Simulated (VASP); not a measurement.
# Si3BTe2 (P1) in VASP: single point with PBE

Aim: the single point of Si3BTe2 with PBE.

Everything below comes from runs of VASP 6.6.1. Logs are shortened: lines on timing, memory, paths and dates and some standing lists are left out, and cuts for length are marked.

### Step 1. The cell of the first run

The typed cell holds 12 atoms: a = 3.579 Å, b = 7.434 Å, c = 10.910 Å, α = 89.78°, β = 89.97°, γ = 89.95°.

### Step 2. Single point, PBE

Input file INCAR:

```
PREC = Accurate ; ENCUT = 520
EDIFF = 1E-7 ; ISMEAR = 0
SIGMA = 0.1 ; LREAL = False
LASPH = True ; NELM = 100
ALGO = Normal ; ISIF = 2
LWAVE = False ; LCHARG = False
GGA = PE ; NBANDS = 39
```

Input file KPOINTS:

```
regular mesh
0
Gamma
  6 4 2
```

Input file POSCAR:

```
Si3BTe2
1.0
    3.5781034670     -0.0633566719     -0.0226491299
    0.1369235795      7.4315490860     -0.1180084251
    0.0776555975      0.2138585063     10.9071855524
Si B Te
6 2 4
Direct
   -0.0003045733     -0.0003090862      0.0325519697
    1.0003273667      0.4998266935      0.0324457922
    0.4994148278      0.9985203651      0.1693947761
    0.5001958339      0.4992843761      0.1693474024
    0.5023611544      0.7511680007      0.8473580629
    0.4980067405      0.2509153746      0.8474420953
    1.0022656563      0.7503389824      0.9406893224
    0.9979038797      0.2503023428      0.9407648033
    0.4983394694      0.0020950935      0.6833577418
    0.5021406010      0.5020409682      0.6835566126
    0.4959665309      0.7478684407      0.3268403309
    0.5033825124      0.2479484485      0.3262510903
```

Potentials or basis: VASP PAW PBE potentials, release 64 (Si, B, Te).

Run with:

```bash
$ cat potpaw_PBE.64/Si/POTCAR potpaw_PBE.64/B/POTCAR potpaw_PBE.64/Te/POTCAR > POTCAR
$ mpirun -np 1 vasp_std > vasp.out
```

OUTCAR:

```text
PREC = Accurate
   ENCUT = 520
   EDIFF = 1E-7
   ISMEAR = 0
   LREAL = False
   LASPH = True
   NELM = 100
   ISIF = 2
   GGA = PE

 ion  position               nearest neighbor table
   1  1.000  1.000  0.033-   7 2.11   8 2.11   3 2.33   3 2.33
   2  0.000  0.500  0.032-   8 2.11   7 2.11   4 2.33   4 2.33
   3  0.499  0.999  0.169-   1 2.33   1 2.33  12 2.53  11 2.53
   4  0.500  0.499  0.169-   2 2.33   2 2.33  11 2.53  12 2.53
   5  0.502  0.751  0.847-   7 2.06   7 2.06  10 2.58   9 2.58
   6  0.498  0.251  0.847-   8 2.06   8 2.06   9 2.58  10 2.58
   7  0.002  0.750  0.941-   5 2.06   5 2.06   1 2.11   2 2.11
   8  0.998  0.250  0.941-   6 2.06   6 2.06   2 2.11   1 2.11
   9  0.498  0.002  0.683-   6 2.58   5 2.58
  10  0.502  0.502  0.684-   5 2.58   6 2.58
  11  0.496  0.748  0.327-   4 2.53   3 2.53
  12  0.503  0.248  0.326-   3 2.53   4 2.53

  LATTYP: Found a triclinic cell.
 ALAT       =     7.4337470950
 B/A-ratio  =     1.7726947316
 C/A-ratio  =     0.4814175099
 COS(alpha) =     0.0000951907
 COS(beta)  =     0.0008179891
 COS(gamma) =     0.5609198553

  Lattice vectors:

 A1 = (  -0.1369235795,  -7.4315490860,   0.1180084251)
 A2 = (  -0.0592679820,  -7.2176905797,  11.0251939775)
 A3 = (  -3.5781034670,   0.0633566719,   0.0226491299)

Analysis of symmetry for initial positions (statically):
=====================================================================
 Subroutine PRICEL returns:
 Original cell was already a primitive cell.

 Routine SETGRP: Setting up the symmetry group for a
 triclinic supercell.

 Subroutine GETGRP returns: Found  1 space group operations
 (whereof  1 operations were pure point group operations)
 out of a pool of  2 trial point group operations.

The static configuration has the point symmetry C_1 .

Analysis of symmetry for dynamics (positions and initial velocities):
=====================================================================
 Subroutine PRICEL returns:
 Original cell was already a primitive cell.

 Routine SETGRP: Setting up the symmetry group for a
 triclinic supercell.

 Subroutine GETGRP returns: Found  1 space group operations
 (whereof  1 operations were pure point group operations)
 out of a pool of  2 trial point group operations.

The dynamic configuration has the point symmetry C_1 .

 Subroutine INISYM returns: Found  1 space group operations
 (whereof  1 operations are pure point group operations),
 and found     1 'primitive' translations

----------------------------------------------------------------------------------------

                                     Primitive cell

  volume of cell :     290.2293

  direct lattice vectors                    reciprocal lattice vectors
     3.578103467 -0.063356672 -0.022649130     0.279374042 -0.005177338 -0.001887539
     0.136923580  7.431549086 -0.118008425     0.002364335  0.134475749 -0.002653516
     0.077655598  0.213858506 10.907185552     0.000605710  0.001444186  0.091650051

  length of vectors
     3.578736016  7.433747095 10.909558310     0.279428387  0.134522705  0.091663430

  position of ions in fractional coordinates (direct lattice)
     0.999695427  0.999690914  0.032551970
     0.000327367  0.499826693  0.032445792
     0.499414828  0.998520365  0.169394776
     0.500195834  0.499284376  0.169347402
     0.502361154  0.751168001  0.847358063
     0.498006741  0.250915375  0.847442095
     0.002265656  0.750338982  0.940689322
     0.997903880  0.250302343  0.940764803
     0.498339469  0.002095094  0.683357742
     0.502140601  0.502040968  0.683556613
     0.495966531  0.747868441  0.326840331
     0.503382512  0.247948448  0.326251090

  ion indices of the primitive-cell ions
   primitive index   ion index
                 1           1
                 2           2
                 3           3
                 4           4
                 5           5
                 6           6
                 7           7
                 8           8
                 9           9
                10          10
                11          11
                12          12

----------------------------------------------------------------------------------------

 KPOINTS: regular mesh

Automatic generation of k-mesh.
 Grid dimensions read from file:
 generate k-points for:    6    4    2

 Generating k-lattice:

  Cartesian coordinates                     Fractional coordinates (reciprocal lattice)
     0.046562340 -0.000862890 -0.000314590     0.166666667 -0.000000000  0.000000000
     0.000591084  0.033618937 -0.000663379    -0.000000000  0.250000000  0.000000000
     0.000302855  0.000722093  0.045825025     0.000000000  0.000000000  0.500000000

  Length of vectors
     0.046571398  0.033630676  0.045831715

  Shift w.r.t. Gamma in fractional coordinates (k-lattice)
     0.000000000  0.000000000  0.000000000

 Subroutine IBZKPT returns following result:
 ===========================================

 Found     28 irreducible k-points:

 Following reciprocal coordinates:
            Coordinates               Weight
  0.000000  0.000000  0.000000      1.000000
  0.166667  0.000000 -0.000000      2.000000
  0.333333  0.000000 -0.000000      2.000000
  0.500000  0.000000 -0.000000      1.000000
 -0.000000  0.250000  0.000000      2.000000
  0.166667  0.250000  0.000000      2.000000
[... 16 lines left out ...]
 -0.333333  0.250000  0.500000      2.000000
 -0.166667  0.250000  0.500000      2.000000
 [... further k-points ...]
   k-points           NKPTS =     28   k-points in BZ     NKDIM =     28   number of bands    NBANDS=     39
   number of dos      NEDOS =    301   number of ions     NIONS =     12
   total plane-waves  NPLWV = 131712
   dimension x,y,z NGX =    28 NGY =   56 NGZ =   84
   dimension x,y,z NGXF=    56 NGYF=  112 NGZF=  168
   ions per type =               6   2   4
   NGX,Y,Z   is equivalent  to a cutoff of  13.01, 12.52, 12.80 a.u.
   NGXF,Y,Z  is equivalent  to a cutoff of  26.01, 25.05, 25.60 a.u.
 SYSTEM =  unknown system
   PREC   = accura    normal or accurate (medium, high low for compatibility)
   ISTART =      0    job   : 0-new  1-cont  2-samecut
   ICHARG =      2    charge: 1-file 2-atom 10-const
   ISPIN  =      1    spin polarized calculation?
   LNONCOLLINEAR =      F non collinear calculations
   LSORBIT =      F    spin-orbit coupling
   LASPH  =      T    aspherical Exc in radial PAW
   ENCUT  =  520.0 eV  38.22 Ry    6.18 a.u.   6.65 13.82 20.28*2*pi/ulx,y,z
   NELM   =    100;   NELMIN=  2; NELMDL= -5     # of ELM steps
   EDIFF  = 0.1E-06   stopping-criterion for ELM
   LREAL  =      F    real-space projection
   EDIFFG = 0.1E-05   stopping-criterion for IOM
   NSW    =      0    number of steps for IOM
   IBRION =     -1    ionic relax: 0-MD 1-quasi-New 2-CG
   NFREE  =      0    steps in history (QN), initial steepest desc. (CG)
   ISIF   =      2    stress and relaxation
   ISYM   =      2    0-nonsym 1-usesym 2-fastsym
   POTIM  = 0.5000    time-step for ionic-motion
   TEBEG  =    0.0;   TEEND  =   0.0 temperature during run
   PSTRESS=    0.0 pullay stress
   NELECT =      54.0000    total number of electrons
   NUPDOWN=      -1.0000    fix difference up-down
   EMIN   =  10.00;   EMAX   =-10.00  energy-range for DOS
   EFERMI =   0.00;   METHOD = LEGACY
   ISMEAR =     0;   SIGMA  =   0.10  broadening in eV -4-tet -1-fermi 0-gaus
   EFERMI_NEDOS =   21; number of points for ismear=-14 and -15
   IALGO  =     38    algorithm
   IMIX   =      4    mixing-type and parameters
     AMIX     =   0.40;   BMIX     =  1.00
     AMIX_MAG =   1.60;   BMIX_MAG =  1.00
  volume/ion in A,a.u.               =      24.19       163.21
  Fermi-wavevector in a.u.,A,eV,Ry     =   0.934600  1.766138 11.884373  0.873477
  Thomas-Fermi vector in A             =   2.061421
   LORBIT       =      0    0 simple, 1 ext, 2 COOP (PROOUT), +10 PAW based schemes
   GGA     = PE    functional components
   LHFCALC =     F    Hartree Fock is set to
   AEXX    =    0.0000 exact exchange contribution
   IVDW    =     0    specifies the selected vdW correction
   LEPSILON=     F    determine dielectric tensor
   LRPA    =     F    only Hartree local field effects (RPA)
 non-spin polarized calculation
 Gauss-broadening in eV      SIGMA  =   0.10
  energy-cutoff  :      520.00
  volume of cell :      290.23
 maximum number of plane-waves:      7860
 NGX is ok and might be reduce to    28

 number of electron      54.0000001 magnetization

 Free energy of the ion-electron system (eV)
  ---------------------------------------------------
  ext. energy  EPLUGINS =         0.00000000
  ---------------------------------------------------
  free energy    TOTEN  =       -57.76218261 eV

  energy without entropy =      -57.73613513  energy(sigma->0) =      -57.74915887

 E-fermi :   5.0535     XC(G=0):  -8.9409

 val. band max:        5.0337946069   @ k =   0.1667   0.5000  -0.0000
 cond. band min:       5.1357859573   @ k =   0.1667   0.2500   0.0000
 fundamental gap:      0.1019913504
 Fermi energy:         5.0534690075

 k-point     1 :       0.0000    0.0000    0.0000
  band No.  band energies     occupation
      1      -7.9610      2.00000
      2      -7.4730      2.00000
      3      -6.4146      2.00000
      4      -6.0220      2.00000
      5      -5.6747      2.00000
      6      -4.9599      2.00000
[... 31 lines left out ...]
     38       8.8894      0.00000
     39       8.9038      0.00000

 k-point     2 :       0.1667    0.0000   -0.0000
  band No.  band energies     occupation
      1      -7.7659      2.00000
      2      -7.2824      2.00000
      3      -6.2450      2.00000
      4      -5.8443      2.00000
      5      -5.4442      2.00000
      6      -4.6851      2.00000
[... 31 lines left out ...]
     38       9.5114      0.00000
     39       9.6781      0.00000

 k-point     3 :       0.3333    0.0000   -0.0000
  band No.  band energies     occupation
      1      -7.3045      2.00000
      2      -6.8227      2.00000
      3      -5.8548      2.00000
      4      -5.4326      2.00000
      5      -4.8243      2.00000
      6      -3.8941      2.00000
[... 31 lines left out ...]
     38       8.9951      0.00000
     39       9.1935      0.00000

 k-point     4 :       0.5000    0.0000   -0.0000
  band No.  band energies     occupation
      1      -7.0223      2.00000
      2      -6.5283      2.00000
      3      -5.6243      2.00000
      4      -5.1872      2.00000
      5      -4.2739      2.00000
      6      -2.9650      2.00000
[... 31 lines left out ...]
     38       9.0290      0.00000
     39       9.2209      0.00000
[... 754 lines left out ...]
     38       9.1140      0.00000
     39       9.2377      0.00000

 k-point    23 :      -0.3333    0.2500    0.5000
  band No.  band energies     occupation
      1      -7.1500      2.00000
      2      -6.7121      2.00000
      3      -6.1958      2.00000
      4      -5.7690      2.00000
      5      -4.6685      2.00000
      6      -4.0213      2.00000
[... 31 lines left out ...]
     38       8.9776      0.00000
     39       9.3804      0.00000

 k-point    24 :      -0.1667    0.2500    0.5000
  band No.  band energies     occupation
      1      -7.6008      2.00000
      2      -7.1877      2.00000
      3      -6.6164      2.00000
      4      -6.2152      2.00000
      5      -5.2731      2.00000
      6      -4.7469      2.00000
[... 31 lines left out ...]
     38       9.2175      0.00000
     39       9.7764      0.00000

 [... further k-points ...]

------------------------ aborting loop because EDIFF is reached ----------------------------------------

  FORCE on cell =-STRESS in cart. coord.  units (eV):
  Direction    XX          YY          ZZ          XY          YZ          ZX
  --------------------------------------------------------------------------------------
  -------------------------------------------------------------------------------------
  Total        0.0622443     -0.0656607      0.1425207     -0.0349485      0.0603872     -0.0056131
  in kB        0.3436127     -0.3624725      0.7867690     -0.1929289      0.3333604     -0.0309862
  external PRESSURE =       0.2559697 kB  Pullay stress =       0.0000000 kB

 VOLUME and BASIS-vectors are now :
 -----------------------------------------------------------------------------
  energy-cutoff  :      520.00
  volume of cell :      290.23
      direct lattice vectors                 reciprocal lattice vectors
     3.578103467 -0.063356672 -0.022649130     0.279374042 -0.005177338 -0.001887539
     0.136923580  7.431549086 -0.118008425     0.002364335  0.134475749 -0.002653516
     0.077655598  0.213858506 10.907185552     0.000605710  0.001444186  0.091650051

 POSITION                                       TOTAL-FORCE (eV/Angst)
 -----------------------------------------------------------------------------------
      3.71642      7.37288      0.21444         0.002192     -0.001346     -0.011500
      0.07213      3.72140      0.29490        -0.005256      0.006291     -0.004981
      1.93683      7.42514      1.71848         0.003626      0.005646     -0.027949
      1.87127      3.71498      1.77685        -0.001903     -0.015314     -0.032016
      1.96615      5.73173      9.14227        -0.007873     -0.003027      0.010475
      1.88208      2.01437      9.20232         0.009201      0.003919      0.007162
      0.18390      5.77721     10.17168        -0.012508      0.005115      0.003703
      3.67793      1.99810     10.20896         0.011105     -0.002745      0.010038
      1.83646      0.13014      7.44198         0.008232     -0.006308     -0.004050
      1.91853      3.84531      7.38506        -0.006583     -0.009066     -0.009518
      1.90240      5.59630      3.46542         0.007799      0.009065      0.023251
      1.86044      1.88052      3.51782        -0.008032      0.007768      0.035385
 -----------------------------------------------------------------------------------
    total drift:                               -0.000005      0.000122      0.000071

  FREE ENERGIE OF THE ION-ELECTRON SYSTEM (eV)
  ---------------------------------------------------
  free  energy   TOTEN  =       -57.7621826144 eV

  energy  without entropy=      -57.7361351283  energy(sigma->0) =      -57.74915887
```

Run time: 3.7 min. Hardware: 1 thread of Intel Xeon 6975P-C (Granite Rapids), shared host; peak memory 0.51 GiB.

Results:

```
Free energy            : -57.7622 eV
Pressure               : 0.0 GPa
Largest force          : 0.037 eV/Å
Band gap on the k mesh : zero (bands 27 and 28 overlap by 2.69 eV)
```

Forces in eV/Å, atoms in the order of the input:
```
Si   0.002 -0.001 -0.011
Si  -0.005  0.006 -0.005
Si   0.004  0.006 -0.028
Si  -0.002 -0.015 -0.032
Si  -0.008 -0.003  0.010
Si   0.009  0.004  0.007
B   -0.013  0.005  0.004
B    0.011 -0.003  0.010
Te   0.008 -0.006 -0.004
Te  -0.007 -0.009 -0.010
Te   0.008  0.009  0.023
Te  -0.008  0.008  0.035
```

Caveat: spin-orbit coupling is left out, which moves the levels of the heavy elements.

The gap in the log of VASP goes by the Fermi energy; the results here count the filled bands.